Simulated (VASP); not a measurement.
**ZnS7: single point with PBE**

Crystal: ZnS7.

```
CELL_PARAMETERS angstrom
3.43641 1.98401 5.18298
-3.43641 1.98401 5.18298
0.00000 -3.96802 5.18298
ATOMIC_POSITIONS crystal
Zn 0.00000 0.00000 0.00000
S 0.75471 0.09842 0.75719
S 0.75719 0.75471 0.09842
S 0.09842 0.75719 0.75471
S 0.24529 0.90158 0.24281
S 0.24281 0.24529 0.90158
S 0.90158 0.24281 0.24529
S 0.50000 0.50000 0.50000
```

The cell was generated, and may not be a known phase.

```yaml
Program: VASP 6.6.1
Task: single point
Functional: PBE
Potentials_or_basis: VASP PAW PBE potentials, release 64 (Zn, S)
Cutoff: 500 eV
k_mesh: 3 × 3 × 3
Occupations: gaussian, width 0.2 eV
Spin: no spin polarisation
Dipole_correction: no
Further_INCAR_settings: ALGO = Normal; EDIFF = 1e-06; NBANDS = 37
```

* Pressure: 0.4 GPa
* Largest force: 0.045 eV/Å
* Band gap on the k mesh: zero (bands 27 and 28 overlap by 0.52 eV)

Forces in eV/Å, atoms in the order of the input:
```
Zn   0.000  0.000  0.000
S    0.041 -0.008 -0.016
S   -0.014  0.040 -0.016
S   -0.027 -0.032 -0.016
S   -0.041  0.008  0.016
S    0.014 -0.040  0.016
S    0.027  0.032  0.016
S    0.000  0.000  0.000
```

Stress tensor (GPa, compression positive):
```
0.22 0.00 0.00
0.00 0.22 0.00
0.00 0.00 0.67
```

Levels at points of the mesh, in eV from the Fermi level:
```tsv
k point	band 25	band 26	band 27	band 28	band 29	band 30
(0.00, 0.00, 0.00)	-0.80	-0.72	-0.72	-0.51	0.66	0.66
```

Wall time 56 s on 1 thread of Intel Xeon 8481C (shared host), peak memory 0.31 GiB.

Caveat: the k points lie up to 0.38 Å⁻¹ apart, too coarse for converged energies and pressures of a metal; semilocal functionals underestimate gaps, and a narrow one can read as zero.
